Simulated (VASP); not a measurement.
# GaN (P6_3mc) in VASP: single point with r2SCAN

Aim: the single point of GaN with r2SCAN.

All numbers are computed with VASP 6.6.1; they aren't measurements. Logs are shortened: lines on timing, memory, paths and dates and some standing lists are left out, and cuts for length are marked.

### 1 The cell of the first run

The structure is hexagonal, space group P6_3mc (No. 186). Conventional cell: a = 3.183 Å, b = 3.183 Å, c = 5.184 Å, α = 90.00°, β = 90.00°, γ = 120.00°. Within 2.6 Å of Ga (site symmetry 3m) lie 4 N at 1.95 Å. Within 2.6 Å of N (site symmetry 3m) lie 4 Ga at 1.95 Å.

### 2 Single point, r2SCAN

The input, POSCAR:

```
GaN
1.0
    3.1830885733      0.0000000000      0.0000000000
   -1.5915442866      2.7566355670      0.0000000000
    0.0000000000      0.0000000000      5.1835152980
Ga N
2 2
Direct
    0.3333333333      0.6666666667      0.0000106776
    0.6666666667      0.3333333333      0.5000106776
    0.3333333333      0.6666666667      0.3767893224
    0.6666666667      0.3333333333      0.8767893224
```

The input, INCAR.step1:

```
ALGO = Normal ; EDIFF = 1E-5
ENCUT = 660 ; GGA = PE
GGA_COMPAT = False ; ISMEAR = 0
LASPH = True ; LCHARG = False
LREAL = False ; LWAVE = True
NBANDS = 26 ; NELM = 120
PREC = Accurate ; SIGMA = 0.01
```

The input, INCAR.step2:

```
ALGO = Normal ; EDIFF = 1E-6
ENCUT = 660 ; GGA_COMPAT = False
ISIF = 2 ; ISMEAR = 0
ISTART = 1 ; LASPH = True
LCHARG = False ; LMIXTAU = True
LREAL = False ; LWAVE = False
METAGGA = R2SCAN ; NBANDS = 26
NELM = 120 ; PREC = Accurate
SIGMA = 0.01
```

The input, KPOINTS:

```
k-points
0
Gamma
  8 8 5
```

Potentials or basis: VASP PAW PBE potentials, release 64 (Ga_d, N).

On the command line:

```
$ cat potpaw_PBE.64/Ga_d/POTCAR potpaw_PBE.64/N/POTCAR > POTCAR
$ cp INCAR.step1 INCAR
$ mpirun -np 1 vasp_std > vasp.out
$ cp INCAR.step2 INCAR
$ mpirun -np 1 vasp_std > vasp.out
```

OUTCAR:

```text
EDIFF = 1E-6
   ENCUT = 660
   ISIF = 2
   ISMEAR = 0
   ISTART = 1
   LASPH = True
   LREAL = False
   METAGGA = R2SCAN
   NELM = 120
   PREC = Accurate

 ion  position               nearest neighbor table
   1  0.333  0.667  0.000-   4 1.95   4 1.95   4 1.95   3 1.95
   2  0.667  0.333  0.500-   3 1.95   3 1.95   3 1.95   4 1.95
   3  0.333  0.667  0.377-   2 1.95   2 1.95   2 1.95   1 1.95
   4  0.667  0.333  0.877-   1 1.95   1 1.95   1 1.95   2 1.95

  LATTYP: Found a hexagonal cell.
 ALAT       =     3.1830885733
 C/A-ratio  =     1.6284546216

  Lattice vectors:

 A1 = (   3.1830885733,   0.0000000000,   0.0000000000)
 A2 = (  -1.5915442866,   2.7566355670,   0.0000000000)
 A3 = (   0.0000000000,   0.0000000000,   5.1835152980)

Analysis of symmetry for initial positions (statically):
=====================================================================
 Subroutine PRICEL returns:
 Original cell was already a primitive cell.

 Routine SETGRP: Setting up the symmetry group for a
 hexagonal supercell.

 Subroutine GETGRP returns: Found 12 space group operations
 (whereof  6 operations were pure point group operations)
 out of a pool of 24 trial point group operations.

The static configuration has the point symmetry C_3v.
 The point group associated with its full space group is C_6v.

Analysis of symmetry for dynamics (positions and initial velocities):
=====================================================================
 Subroutine PRICEL returns:
 Original cell was already a primitive cell.

 Routine SETGRP: Setting up the symmetry group for a
 hexagonal supercell.

 Subroutine GETGRP returns: Found 12 space group operations
 (whereof  6 operations were pure point group operations)
 out of a pool of 24 trial point group operations.

The dynamic configuration has the point symmetry C_3v.
 The point group associated with its full space group is C_6v.

 Subroutine INISYM returns: Found 12 space group operations
 (whereof  6 operations are pure point group operations),
 and found     1 'primitive' translations

----------------------------------------------------------------------------------------

                                     Primitive cell

  volume of cell :      45.4834

  direct lattice vectors                    reciprocal lattice vectors
     3.183088573  0.000000000  0.000000000     0.314160281  0.181380523  0.000000000
    -1.591544287  2.756635567  0.000000000     0.000000000  0.362761045  0.000000000
     0.000000000  0.000000000  5.183515298     0.000000000  0.000000000  0.192919272

  length of vectors
     3.183088573  3.183088573  5.183515298     0.362761045  0.362761045  0.192919272

  position of ions in fractional coordinates (direct lattice)
     0.333333333  0.666666667  0.000010678
     0.666666667  0.333333333  0.500010678
     0.333333333  0.666666667  0.376789322
     0.666666667  0.333333333  0.876789322

  ion indices of the primitive-cell ions
   primitive index   ion index
                 1           1
                 2           2
                 3           3
                 4           4

----------------------------------------------------------------------------------------

 KPOINTS: k-points

Automatic generation of k-mesh.
 Grid dimensions read from file:
 generate k-points for:    8    8    5

 Generating k-lattice:

  Cartesian coordinates                     Fractional coordinates (reciprocal lattice)
     0.039270035  0.022672565  0.000000000     0.125000000  0.000000000  0.000000000
     0.000000000  0.045345131  0.000000000     0.000000000  0.125000000  0.000000000
     0.000000000  0.000000000  0.038583854     0.000000000  0.000000000  0.200000000

  Length of vectors
     0.045345131  0.045345131  0.038583854

  Shift w.r.t. Gamma in fractional coordinates (k-lattice)
     0.000000000  0.000000000  0.000000000

 Subroutine IBZKPT returns following result:
 ===========================================

 Found     30 irreducible k-points:

 Following reciprocal coordinates:
            Coordinates               Weight
  0.000000  0.000000  0.000000      1.000000
  0.125000  0.000000  0.000000      6.000000
  0.250000  0.000000  0.000000      6.000000
  0.375000 -0.000000  0.000000      6.000000
  0.500000  0.000000  0.000000      3.000000
  0.125000  0.125000  0.000000      6.000000
[... 16 lines left out ...]
  0.250000  0.000000  0.400000     12.000000
  0.375000 -0.000000  0.400000     12.000000
 [... further k-points ...]
   k-points           NKPTS =     30   k-points in BZ     NKDIM =     30   number of bands    NBANDS=     26
   number of dos      NEDOS =    301   number of ions     NIONS =      4
   total plane-waves  NPLWV =  37632
   dimension x,y,z NGX =    28 NGY =   28 NGZ =   48
   dimension x,y,z NGXF=    56 NGYF=   56 NGZF=   96
   ions per type =               2   2
   NGX,Y,Z   is equivalent  to a cutoff of  14.62, 14.62, 15.39 a.u.
   NGXF,Y,Z  is equivalent  to a cutoff of  29.25, 29.25, 30.79 a.u.
 SYSTEM =  unknown system
   PREC   = accura    normal or accurate (medium, high low for compatibility)
   ISTART =      1    job   : 0-new  1-cont  2-samecut
   ICHARG =      0    charge: 1-file 2-atom 10-const
   ISPIN  =      1    spin polarized calculation?
   LNONCOLLINEAR =      F non collinear calculations
   LSORBIT =      F    spin-orbit coupling
   LASPH  =      T    aspherical Exc in radial PAW
   ENCUT  =  660.0 eV  48.51 Ry    6.96 a.u.   6.67  6.67 10.86*2*pi/ulx,y,z
   NELM   =    120;   NELMIN=  2; NELMDL=  0     # of ELM steps
   EDIFF  = 0.1E-05   stopping-criterion for ELM
   LREAL  =      F    real-space projection
   EDIFFG = 0.1E-04   stopping-criterion for IOM
   NSW    =      0    number of steps for IOM
   IBRION =     -1    ionic relax: 0-MD 1-quasi-New 2-CG
   NFREE  =      0    steps in history (QN), initial steepest desc. (CG)
   ISIF   =      2    stress and relaxation
   ISYM   =      2    0-nonsym 1-usesym 2-fastsym
   POTIM  = 0.5000    time-step for ionic-motion
   TEBEG  =    0.0;   TEEND  =   0.0 temperature during run
   PSTRESS=    0.0 pullay stress
   NELECT =      36.0000    total number of electrons
   NUPDOWN=      -1.0000    fix difference up-down
   EMIN   =  10.00;   EMAX   =-10.00  energy-range for DOS
   EFERMI =   0.00;   METHOD = LEGACY
   ISMEAR =     0;   SIGMA  =   0.01  broadening in eV -4-tet -1-fermi 0-gaus
   EFERMI_NEDOS =   21; number of points for ismear=-14 and -15
   IALGO  =     38    algorithm
   IMIX   =      4    mixing-type and parameters
     AMIX     =   0.40;   BMIX     =  1.00
     AMIX_MAG =   1.60;   BMIX_MAG =  1.00
  volume/ion in A,a.u.               =      11.37        76.73
  Fermi-wavevector in a.u.,A,eV,Ry     =   1.514345  2.861697 31.201437  2.293241
  Thomas-Fermi vector in A             =   2.624015
   LORBIT       =      0    0 simple, 1 ext, 2 COOP (PROOUT), +10 PAW based schemes
   METAGGA = R2SCAN    functional components
   LHFCALC =     F    Hartree Fock is set to
   AEXX    =    0.0000 exact exchange contribution
   IVDW    =     0    specifies the selected vdW correction
   LEPSILON=     F    determine dielectric tensor
   LRPA    =     F    only Hartree local field effects (RPA)
 non-spin polarized calculation
 Gauss-broadening in eV      SIGMA  =   0.01
  energy-cutoff  :      660.00
  volume of cell :       45.48
 maximum number of plane-waves:      1780
 NGX is ok and might be reduce to    28

 number of electron      36.0000004 magnetization

 Free energy of the ion-electron system (eV)
  ---------------------------------------------------
  ext. energy  EPLUGINS =         0.00000000
  ---------------------------------------------------
  free energy    TOTEN  =       -43.82172308 eV

  energy without entropy =      -43.82172308  energy(sigma->0) =      -43.82172308

 E-fermi :   5.2107     XC(G=0): -12.6637

 val. band max:        5.1020654995   @ k =   0.0000   0.0000   0.0000
 cond. band min:       7.4458095740   @ k =   0.0000   0.0000   0.0000
 fundamental gap:      2.3437440745
 Fermi energy:         5.2107200181

 k-point     1 :       0.0000    0.0000    0.0000
  band No.  band energies     occupation
      1     -11.7113      2.00000
      2     -10.7050      2.00000
      3      -8.7284      2.00000
      4      -8.7128      2.00000
      5      -8.7128      2.00000
      6      -8.6443      2.00000
[... 18 lines left out ...]
     25      17.5895      0.00000
     26      17.5895      0.00000

 k-point     2 :       0.1250    0.0000    0.0000
  band No.  band energies     occupation
      1     -11.5592      2.00000
      2     -10.6616      2.00000
      3      -8.7111      2.00000
      4      -8.6903      2.00000
      5      -8.6621      2.00000
      6      -8.6231      2.00000
[... 18 lines left out ...]
     25      17.1373      0.00000
     26      17.9332      0.00000

 k-point     3 :       0.2500    0.0000    0.0000
  band No.  band energies     occupation
      1     -11.1925      2.00000
      2     -10.5747      2.00000
      3      -8.6691      2.00000
      4      -8.6487      2.00000
      5      -8.5759      2.00000
      6      -8.5376      2.00000
[... 18 lines left out ...]
     25      17.2877      0.00000
     26      18.6803      0.00000

 k-point     4 :       0.3750   -0.0000    0.0000
  band No.  band energies     occupation
      1     -10.8488      2.00000
      2     -10.5161      2.00000
      3      -8.6502      2.00000
      4      -8.6294      2.00000
      5      -8.5286      2.00000
      6      -8.4673      2.00000
[... 18 lines left out ...]
     25      17.7950      0.00000
     26      19.2220      0.00000
[... 496 lines left out ...]
      1     -11.1798      2.00000
      2     -10.8904      2.00000
      3      -8.6812      2.00000
      4      -8.6708      2.00000
      5      -8.6587      2.00000
      6      -8.6468      2.00000
[... 18 lines left out ...]
     25      16.4031      0.00000
     26      16.9324      0.00000

 k-point    23 :       0.2500    0.0000    0.4000
  band No.  band energies     occupation
      1     -10.9090      2.00000
      2     -10.7135      2.00000
      3      -8.6517      2.00000
      4      -8.6218      2.00000
      5      -8.6123      2.00000
      6      -8.5778      2.00000
[... 18 lines left out ...]
     25      17.1822      0.00000
     26      17.8244      0.00000

 k-point    24 :       0.3750   -0.0000    0.4000
  band No.  band energies     occupation
      1     -10.6794      2.00000
      2     -10.5759      2.00000
      3      -8.6534      2.00000
      4      -8.6154      2.00000
      5      -8.5694      2.00000
      6      -8.5174      2.00000
[... 18 lines left out ...]
     25      17.5115      0.00000
     26      18.5388      0.00000

 [... further k-points ...]
[... 5 lines left out ...]
  --------------------------------------------------------------------------------------
  -------------------------------------------------------------------------------------
  Total        0.2992556      0.2992556      0.3063124      0.0000000      0.0000000      0.0000000
  in kB       10.5414525     10.5414525     10.7900326      0.0000000      0.0000000      0.0000000
  external PRESSURE =      10.6243125 kB  Pullay stress =       0.0000000 kB

 VOLUME and BASIS-vectors are now :
 -----------------------------------------------------------------------------
  energy-cutoff  :      660.00
  volume of cell :       45.48
      direct lattice vectors                 reciprocal lattice vectors
     3.183088573  0.000000000  0.000000000     0.314160281  0.181380523  0.000000000
    -1.591544287  2.756635567  0.000000000     0.000000000  0.362761045  0.000000000
     0.000000000  0.000000000  5.183515298     0.000000000  0.000000000  0.192919272

 POSITION                                       TOTAL-FORCE (eV/Angst)
 -----------------------------------------------------------------------------------
     -0.00000      1.83776      0.00006        -0.000000      0.000000      0.005882
      1.59154      0.91888      2.59181         0.000000     -0.000000      0.005882
     -0.00000      1.83776      1.95309        -0.000000      0.000000     -0.005882
      1.59154      0.91888      4.54485        -0.000000     -0.000000     -0.005882
 -----------------------------------------------------------------------------------
    total drift:                                0.000001      0.000001      0.018951

  FREE ENERGIE OF THE ION-ELECTRON SYSTEM (eV)
  ---------------------------------------------------
  free  energy   TOTEN  =       -43.8217230787 eV

  energy  without entropy=      -43.8217230787  energy(sigma->0) =      -43.82172308
```

Wall time 4.9 min (1 thread of Intel Xeon 8481C, shared host); peak memory 0.22 GiB.

What came out:

| Property | Result |
| --- | --- |
| Free energy | -43.8217 eV |
| Pressure | 1.1 GPa |
| Largest force | 0.006 eV/Å |
| Band gap on the k mesh | 2.34 eV |

Forces in eV/Å, atoms in the order of the input:
```
Ga   0.000  0.000  0.006
Ga   0.000  0.000  0.006
N    0.000  0.000 -0.006
N    0.000  0.000 -0.006
```

Levels at points of the mesh, in eV from the valence-band top:
```csv
k point,band 16,band 17,band 18,band 19,band 20,band 21
"(0.00, 0.00, 0.00)",-0.04,0.00,0.00,2.34,4.81,9.96
"(0.50, 0.00, 0.00)",-2.84,-2.24,-1.03,5.58,6.12,6.55
```

Caveat: the PAW data sets were made with another functional, which shifts forces and pressure a little.
